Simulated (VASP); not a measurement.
# PbCCl3F3 (a cell with a defect) in VASP: single point with PBE

Aim: the single point of PbCCl3F3 (a cell with a defect) with PBE.

All numbers are computed with VASP 6.6.1; they aren't measurements. Logs are shortened: lines on timing, memory, paths and dates and some standing lists are left out, and cuts for length are marked.

**1. The cell of the first run**

The cell holds a defect, 16 atoms: a = 8.051 Å, b = 8.011 Å, c = 6.470 Å, α = 89.15°, β = 90.77°, γ = 80.99°.

**2. Single point, PBE, collinear spin, zero start**

Contents of INCAR:

```
SYSTEM = PbCCl3F3
PREC     = Accurate       ! precision mode
ENCUT    = 520            ! plane-wave cutoff, eV
EDIFF    = 1E-7           ! SCF threshold, eV
ISMEAR   = -1             ! smearing method
SIGMA    = 0.1            ! smearing width, eV
LREAL    = Auto         
LASPH    = .TRUE.         ! aspherical terms in the spheres
NELM     = 150            ! most SCF steps
ALGO     = Normal         ! electronic algorithm
ISIF     = 2              ! what is computed and relaxed
LWAVE    = .FALSE.        ! write WAVECAR
LCHARG   = .FALSE.        ! write CHGCAR
ISPIN    = 2              ! spin polarisation
MAGMOM   = 0 0 0 0 0 0 0 0 0 0 0 0 0 0 0 0 ! initial moments
LORBIT   = 11             ! projections on sites
GGA      = PE             ! functional
NBANDS   = 78             ! bands
NELECT   = 121.0
```

Contents of KPOINTS:

```
Automatic mesh
0
Gamma
  3 3 3
  0 0 0.5
```

Contents of POSCAR:

```
PbCCl3F3
1.0
    6.1181160000      5.2299980000      0.1980510000
    6.0934650000     -5.1994070000      0.0875860000
    0.1573230000     -0.0724510000     -6.4677360000
C Cl F Pb
2 6 6 2
Direct
    0.3544860000      0.3542590000      0.2425480000
    0.6450350000      0.6453550000      0.7559140000
    0.3019190000      0.9500670000      0.1924220000
    0.0488410000      0.7030810000      0.8069750000
    0.7037750000      0.0484980000      0.8095070000
    0.1716500000      0.1725150000      0.6396380000
    0.8284990000      0.8276510000      0.3585750000
    0.4817750000      0.7061400000      0.6832810000
    0.9490810000      0.3004690000      0.1925750000
    0.3717080000      0.3707830000      0.0260570000
    0.6328760000      0.6310700000      0.9729390000
    0.5199240000      0.2920240000      0.3159400000
    0.7076110000      0.4802390000      0.6827200000
    0.2887970000      0.5150730000      0.3151060000
    0.1911720000      0.1935770000      0.3206270000
    0.8074300000      0.8038760000      0.6841120000
```

Potentials or basis: VASP PAW PBE potentials, release 64 (C, Cl, F, Pb_d).

On the command line:

```bash
> cat potpaw_PBE.64/C/POTCAR potpaw_PBE.64/Cl/POTCAR potpaw_PBE.64/F/POTCAR potpaw_PBE.64/Pb_d/POTCAR > POTCAR
> mpirun -np 1 vasp_std > vasp.out
```

OUTCAR:

```text
SYSTEM = PbCCl3F3
   PREC = Accurate
   ENCUT = 520
   EDIFF = 1E-7
   ISMEAR = -1
   LREAL = Auto
   LASPH = .TRUE.
   NELM = 150
   ISIF = 2
   ISPIN = 2
   LORBIT = 11
   GGA = PE
   NELECT = 121.0

 ion  position               nearest neighbor table
   1  0.354  0.354  0.243-  14 1.40  10 1.42  12 1.42  15 2.04
   2  0.645  0.645  0.756-   8 1.40  11 1.41  13 1.43  16 2.01
   3  0.302  0.950  0.192-  15 2.19
   4  0.049  0.703  0.807-  16 2.12
   5  0.704  0.048  0.810-  16 2.18
   6  0.172  0.173  0.640-  15 2.08
   7  0.828  0.828  0.359-  16 2.12
   8  0.482  0.706  0.683-   2 1.40  11 2.24  16 2.85
   9  0.949  0.300  0.193-  15 2.15
  10  0.372  0.371  0.026-   1 1.42  15 2.90
  11  0.633  0.631  0.973-   2 1.41   8 2.24  16 2.83
  12  0.520  0.292  0.316-   1 1.42  15 2.88
  13  0.708  0.480  0.683-   2 1.43  16 2.83
  14  0.289  0.515  0.315-   1 1.40  15 2.81
  15  0.191  0.194  0.321-   1 2.04   6 2.08   9 2.15   3 2.19  14 2.81  12 2.88  10 2.90
  16  0.807  0.804  0.684-   2 2.01   7 2.12   4 2.12   5 2.18  11 2.83  13 2.83   8 2.85

  LATTYP: Found a triclinic cell.
 ALAT       =    10.2611098668
 B/A-ratio  =     0.6305414178
 C/A-ratio  =     1.1904130866
 COS(alpha) =     0.0009049751
 COS(beta)  =     0.5983766230
 COS(gamma) =     0.6200377213

  Lattice vectors:

 A1 = (  -6.2754390000,  -5.1575470000,   6.2696850000)
 A2 = (  -0.1573230000,   0.0724510000,   6.4677360000)
 A3 = ( -12.2115810000,  -0.0305910000,  -0.2856370000)

Analysis of symmetry for initial positions (statically):
=====================================================================
 Subroutine PRICEL returns:
 Original cell was already a primitive cell.

 Routine SETGRP: Setting up the symmetry group for a
 triclinic supercell.

 Subroutine GETGRP returns: Found  1 space group operations
 (whereof  1 operations were pure point group operations)
 out of a pool of  2 trial point group operations.

The static configuration has the point symmetry C_1 .

Analysis of symmetry for dynamics (positions and initial velocities):
=====================================================================
 Subroutine PRICEL returns:
 Original cell was already a primitive cell.

 Routine SETGRP: Setting up the symmetry group for a
 triclinic supercell.

 Subroutine GETGRP returns: Found  1 space group operations
 (whereof  1 operations were pure point group operations)
 out of a pool of  2 trial point group operations.

The dynamic configuration has the point symmetry C_1 .

Analysis of structural, dynamic, and magnetic symmetry:
=====================================================================
 Subroutine PRICEL returns:
 Original cell was already a primitive cell.

 Routine SETGRP: Setting up the symmetry group for a
 triclinic supercell.

 Subroutine GETGRP returns: Found  1 space group operations
 (whereof  1 operations were pure point group operations)
 out of a pool of  2 trial point group operations.

The overall configuration has the point symmetry C_1 .

 Subroutine INISYM returns: Found  1 space group operations
 (whereof  1 operations are pure point group operations),
 and found     1 'primitive' translations

----------------------------------------------------------------------------------------

                                     Primitive cell

  volume of cell :     412.0469

  direct lattice vectors                    reciprocal lattice vectors
     6.118116000  5.229998000  0.198051000     0.081628419  0.095680131  0.000913752
     6.093465000 -5.199407000  0.087586000     0.082058369 -0.096109245  0.003072618
     0.157323000 -0.072451000 -6.467736000     0.003610808  0.001628347 -0.154544019

  length of vectors
     8.051300930  8.010731562  6.470054763     0.125772498  0.126412040  0.154594771

  position of ions in fractional coordinates (direct lattice)
     0.354486000  0.354259000  0.242548000
     0.645035000  0.645355000  0.755914000
     0.301919000  0.950067000  0.192422000
     0.048841000  0.703081000  0.806975000
     0.703775000  0.048498000  0.809507000
     0.171650000  0.172515000  0.639638000
[... 8 lines left out ...]
     0.191172000  0.193577000  0.320627000
     0.807430000  0.803876000  0.684112000

  ion indices of the primitive-cell ions
   primitive index   ion index
                 1           1
                 2           2
[... 38 lines left out ...]

 Found     14 irreducible k-points:

 Following reciprocal coordinates:
            Coordinates               Weight
 -0.000000 -0.000000  0.166667      2.000000
  0.333333 -0.000000  0.166667      2.000000
 -0.333333  0.000000  0.166667      2.000000
 -0.000000  0.333333  0.166667      2.000000
  0.333333  0.333333  0.166667      2.000000
 -0.333333  0.333333  0.166667      2.000000
  0.000000 -0.333333  0.166667      2.000000
  0.333333 -0.333333  0.166667      2.000000
 -0.333333 -0.333333  0.166667      2.000000
 -0.000000 -0.000000  0.500000      1.000000
  0.333333 -0.000000  0.500000      2.000000
 -0.000000  0.333333  0.500000      2.000000
  0.333333  0.333333  0.500000      2.000000
 -0.333333  0.333333  0.500000      2.000000
   k-points           NKPTS =     14   k-points in BZ     NKDIM =     14   number of bands    NBANDS=     78
   number of dos      NEDOS =    301   number of ions     NIONS =     16
   total plane-waves  NPLWV = 172800
   dimension x,y,z NGX =    60 NGY =   60 NGZ =   48
   dimension x,y,z NGXF=   120 NGYF=  120 NGZF=   96
   ions per type =               2   6   6   2
   NGX,Y,Z   is equivalent  to a cutoff of  12.39, 12.45, 12.33 a.u.
   NGXF,Y,Z  is equivalent  to a cutoff of  24.78, 24.90, 24.67 a.u.
 SYSTEM =  PbCCl3F3
   PREC   = accura    normal or accurate (medium, high low for compatibility)
   ISTART =      0    job   : 0-new  1-cont  2-samecut
   ICHARG =      2    charge: 1-file 2-atom 10-const
   ISPIN  =      2    spin polarized calculation?
   LNONCOLLINEAR =      F non collinear calculations
   LSORBIT =      F    spin-orbit coupling
   LASPH  =      T    aspherical Exc in radial PAW
   ENCUT  =  520.0 eV  38.22 Ry    6.18 a.u.  14.97 14.89 12.03*2*pi/ulx,y,z
   NELM   =    150;   NELMIN=  2; NELMDL= -5     # of ELM steps
   EDIFF  = 0.1E-06   stopping-criterion for ELM
   LREAL  =      T    real-space projection
   EDIFFG = 0.1E-05   stopping-criterion for IOM
   NSW    =      0    number of steps for IOM
   IBRION =     -1    ionic relax: 0-MD 1-quasi-New 2-CG
   NFREE  =      0    steps in history (QN), initial steepest desc. (CG)
   ISIF   =      2    stress and relaxation
   ISYM   =      2    0-nonsym 1-usesym 2-fastsym
   POTIM  = 0.5000    time-step for ionic-motion
   TEBEG  =    0.0;   TEEND  =   0.0 temperature during run
   PSTRESS=    0.0 pullay stress
   NELECT =     121.0000    total number of electrons
   NUPDOWN=      -1.0000    fix difference up-down
   EMIN   =  10.00;   EMAX   =-10.00  energy-range for DOS
   EFERMI =   0.00;   METHOD = LEGACY
   ISMEAR =    -1;   SIGMA  =   0.10  broadening in eV -4-tet -1-fermi 0-gaus
   EFERMI_NEDOS =   21; number of points for ismear=-14 and -15
   IALGO  =     38    algorithm
   IMIX   =      4    mixing-type and parameters
     AMIX     =   0.40;   BMIX     =  1.00
     AMIX_MAG =   1.60;   BMIX_MAG =  1.00
  volume/ion in A,a.u.               =      25.75       173.79
  Fermi-wavevector in a.u.,A,eV,Ry     =   1.088147  2.056300 16.110180  1.184065
  Thomas-Fermi vector in A             =   2.224323
   LORBIT       =     11    0 simple, 1 ext, 2 COOP (PROOUT), +10 PAW based schemes
   GGA     = PE    functional components
   LHFCALC =     F    Hartree Fock is set to
   AEXX    =    0.0000 exact exchange contribution
   IVDW    =     0    specifies the selected vdW correction
   LEPSILON=     F    determine dielectric tensor
   LRPA    =     F    only Hartree local field effects (RPA)
 spin polarized calculation
  energy-cutoff  :      520.00
  volume of cell :      412.05
 maximum number of plane-waves:     11114
   NGX = 29   NGY = 29   NGZ = 25

 number of electron     121.0000018 magnetization       0.0000961

 number of electron     121.0000018 magnetization      -0.0001563

 Free energy of the ion-electron system (eV)
  ---------------------------------------------------
  ext. energy  EPLUGINS =         0.00000000
  ---------------------------------------------------
  free energy    TOTEN  =       -53.25018975 eV

  energy without entropy =      -53.09152414  energy(sigma->0) =      -53.17085694

 E-fermi :   2.6070     XC(G=0):  -7.2014

 val. band max:        2.5928530430   @ k =  -0.0000   0.3333   0.1667
 cond. band min:       2.7478731948   @ k =   0.3333   0.3333   0.5000
 fundamental gap:      0.1550201517
 Fermi energy:         2.6069530059

 spin component 1

 k-point     1 :      -0.0000   -0.0000    0.1667
  band No.  band energies     occupation
      1     -26.9068      1.00000
      2     -26.4359      1.00000
      3     -25.3162      1.00000
      4     -24.9023      1.00000
      5     -24.8764      1.00000
      6     -20.6064      1.00000
[... 1039 lines left out ...]
     71       6.5217      0.00000
     72       6.7940      0.00000
 Fermi energy:         2.6069530059

 spin component 2

 k-point     1 :      -0.0000   -0.0000    0.1667
  band No.  band energies     occupation
      1     -26.9068      1.00000
      2     -26.4359      1.00000
      3     -25.3162      1.00000
      4     -24.9023      1.00000
      5     -24.8764      1.00000
      6     -20.6064      1.00000
[... 1039 lines left out ...]
     71       6.5217      0.00000
     72       6.7940      0.00000
 [bands above 72 left out]

------------------------ aborting loop because EDIFF is reached ----------------------------------------

  FORCE on cell =-STRESS in cart. coord.  units (eV):
  Direction    XX          YY          ZZ          XY          YZ          ZX
  --------------------------------------------------------------------------------------
  -------------------------------------------------------------------------------------
  Total       41.8308220     51.3318129     51.5721821      8.1096553     -5.1814306     -1.7397495
  in kB      162.6523423    199.5953992    200.5300355     31.5330745    -20.1471494     -6.7647329
  external PRESSURE =     187.5925923 kB  Pullay stress =       0.0000000 kB

 VOLUME and BASIS-vectors are now :
 -----------------------------------------------------------------------------
  energy-cutoff  :      520.00
  volume of cell :      412.05
      direct lattice vectors                 reciprocal lattice vectors
     6.118116000  5.229998000  0.198051000     0.081628419  0.095680131  0.000913752
     6.093465000 -5.199407000  0.087586000     0.082058369 -0.096109245  0.003072618
     0.157323000 -0.072451000 -6.467736000     0.003610808  0.001628347 -0.154544019

 POSITION                                       TOTAL-FORCE (eV/Angst)
 -----------------------------------------------------------------------------------
      4.36561     -0.00555     -1.46750         4.340514      0.578213      2.083805
      7.99777     -0.03670     -4.70478         2.434358     12.382341     -6.058296
      7.66665     -3.37469     -1.10153        -2.293437      5.408233      2.227311
      4.70997     -3.45863     -5.14805         3.255706      6.208185     -2.676898
      4.72865      3.36993     -5.09205         2.291583     -4.574948     -2.034492
      2.20202     -0.04559     -4.08790        -0.800593      0.022112     -9.858547
[... 8 lines left out ...]
      2.39961     -0.02989     -2.01891        -2.129799     -4.887496      6.159697
      9.94597     -0.00639     -4.19434        -0.427532     -0.794363     -1.388464
 -----------------------------------------------------------------------------------
    total drift:                               -0.015465      0.009588      0.003415

  FREE ENERGIE OF THE ION-ELECTRON SYSTEM (eV)
  ---------------------------------------------------
  free  energy   TOTEN  =       -53.2501897452 eV

  energy  without entropy=      -53.0915241412  energy(sigma->0) =      -53.17085694

 total charge

# of ion       s       p       d       tot
------------------------------------------
    1        0.846   1.445   0.000   2.292
    2        0.873   1.752   0.000   2.625
    3        1.615   3.591   0.000   5.206
    4        1.614   3.610   0.000   5.224
    5        1.614   3.576   0.000   5.190
    6        1.619   3.623   0.000   5.243
[... 8 lines left out ...]
   15        1.271   1.212  10.018  12.501
   16        1.202   1.400  10.078  12.680
--------------------------------------------------
tot         24.421  53.593  20.096  98.110

 magnetization (x)

# of ion       s       p       d       tot
------------------------------------------
    1       -0.000  -0.000   0.000  -0.000
    2        0.000   0.000   0.000   0.000
    3       -0.000  -0.000   0.000  -0.000
    4       -0.000   0.000   0.000   0.000
    5        0.000   0.000   0.000   0.000
    6       -0.000  -0.000   0.000  -0.000
[... 8 lines left out ...]
   15       -0.000  -0.000   0.000  -0.000
   16        0.000   0.000  -0.000   0.000
--------------------------------------------------
tot         -0.000  -0.000   0.000  -0.000
```

Wall time 12 min (1 thread of Intel Xeon 6975P-C (Granite Rapids), shared host); peak memory 0.89 GiB.

What came out:

```yaml
Free_energy: -53.2502 eV
Largest_force: 18.456 eV/Å
Net_moment: 0.00 μB per cell
Valence_electrons_inside_the_program's_atomic_spheres: C 2.29, 2.62; Cl 5.21, 5.22, 5.19, 5.24, 5.44; F 6.04, 6.09, 6.11, 6.08; Pb 12.50, 12.68
```

Forces on the atoms (eV/Å):
```
C     4.341   0.578   2.084
C     2.434  12.382  -6.058
Cl   -2.293   5.408   2.227
Cl    3.256   6.208  -2.677
Cl    2.292  -4.575  -2.034
Cl   -0.801   0.022  -9.859
Cl    0.799  -0.022   7.275
Cl   -8.780 -14.879   6.494
F    -0.177  -0.613   0.219
F     0.182  -0.231  -1.232
F     0.379   1.299  -1.324
F     0.276  -1.450   0.109
F     0.057   0.398  -0.291
F     0.593   1.156   0.296
Pb   -2.130  -4.887   6.160
Pb   -0.428  -0.794  -1.388
```

Levels at points of the mesh, in eV from the Fermi level:
Spin up:
| k point | band 57 | band 58 | band 59 | band 60 | band 61 | band 62 | band 63 | band 64 | band 65 | band 66 |
| --- | --- | --- | --- | --- | --- | --- | --- | --- | --- | --- |
| (0.00, 0.00, 0.50) | -4.50 | -4.44 | -4.23 | -4.15 | 0.21 | 0.48 | 1.86 | 2.12 | 2.62 | 2.84 |
Spin down:
| k point | band 59 | band 60 | band 61 | band 62 | band 63 | band 64 |
| --- | --- | --- | --- | --- | --- | --- |
| (0.00, 0.00, 0.50) | -4.23 | -4.15 | 0.21 | 0.48 | 1.86 | 2.12 |

Caveat: the cell carries a net charge on a neutralising background, which shifts energy and pressure; the cell is charged against a uniform background, so pressure and absolute levels hang on convention; spin-orbit coupling is left out, which moves the levels of the heavy elements.
